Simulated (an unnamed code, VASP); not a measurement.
Al6W in VASP and in the unnamed code

The input INCAR:

```
  PREC = Accurate
  ENCUT = 600
  EDIFF = 1E-6
  ISMEAR = 0
  SIGMA = 0.1
  LREAL = False
  LASPH = True
  NELM = 60
  ALGO = Fast
  ISIF = 3
  LWAVE = False
  LCHARG = False
  GGA = PE
  IBRION = 2
  NSW = 100
  EDIFFG = -0.01
```

File KPOINTS:

```
Automatic mesh
0
Gamma
  6 6 8
```

Contents of POSCAR:

```
Al6W
1.0
    5.6350290888      0.0000000000      0.0000000000
    0.0000000000      5.6350290888      0.0000000000
    0.0000000000      0.0000000000      3.7404066433
Al W
6 1
Direct
    0.7580551614      0.7580551614      0.0000000000
    0.2419448386      0.2419448386      0.0000000000
    0.2419448386      0.7580551614      0.0000000000
    0.7580551614      0.2419448386      0.0000000000
    0.5000000000      0.0000000000      0.5000000000
    0.0000000000      0.5000000000      0.5000000000
    0.5000000000      0.5000000000      0.5000000000
```

Input for the unnamed code:

```yaml
crystal:
  lattice:
    - [5.6350290888, 0.0, 0.0]
    - [0.0, 5.6350290888, 0.0]
    - [0.0, 0.0, 3.7404066433]
  atoms:
    - { symbol: Al, position: [0.7580551614, 0.7580551614, 0.0] }
    - { symbol: Al, position: [0.2419448386, 0.2419448386, 0.0] }
    - { symbol: Al, position: [0.2419448386, 0.7580551614, 0.0] }
    - { symbol: Al, position: [0.7580551614, 0.2419448386, 0.0] }
    - { symbol: Al, position: [0.5, 0.0, 0.5] }
    - { symbol: Al, position: [0.0, 0.5, 0.5] }
    - { symbol: W, position: [0.5, 0.5, 0.5] }
basis:
  ecutwfc: 420
kpoints:
  mp_grid: { grid: [6, 6, 8] }
hamiltonian:
  xc: pbe
scf:
  occupations: { method: gaussian, width: 0.1 }
output:
  forces: true
  stress: true
  eigenvalues: true
relax:
  adjacent_minimum: "off"
  f_tol: 0.01
  max_steps: 80
  cell: { stress_tol: 0.05 }
```

Alike in both runs: task relaxation of cell and atoms; functional PBE; k mesh 6 × 6 × 8; occupations gaussian, width 0.1 eV; no spin polarisation.

|  | VASP | unnamed code |
| --- | --- | --- |
| version | VASP 6.6.1 | unnamed code |
| potentials or method | VASP PAW PBE potentials, release 64 (Al, W_sv) | scalar-relativistic, plane waves, PAW |
| plane-wave cutoff (eV) | 600 | 420 |
| valence electrons in the cell | 32 | 32 |

```csv
,VASP,unnamed code,unnamed code less VASP
"gap on the k mesh at the Fermi level, each at its own relaxed structure (eV)",none,none,-
relaxed volume (Å³/atom),16.96,16.96,0.000
relaxed length of the cell vector where the two differ most in proportion (Å),3.757,3.755,-0.0021
```

A gap of «none» marks a metal or a gap that the smearing closes.

Neither program's run includes spin-orbit coupling.

How long it took:

- unnamed code: 17 s of wall time on 1 thread of an Intel Xeon 6975P-C (Granite Rapids), started by `dft run input.yaml --threads 1 --pin off --max-ram 2560MiB --backend cpu --events-out ev --progress --plain --runs-dir out`.

Each run was timed once on a shared host, so it is rough. The unnamed code's time covers its whole relaxation, of 4 steps. The unnamed code was a development build.
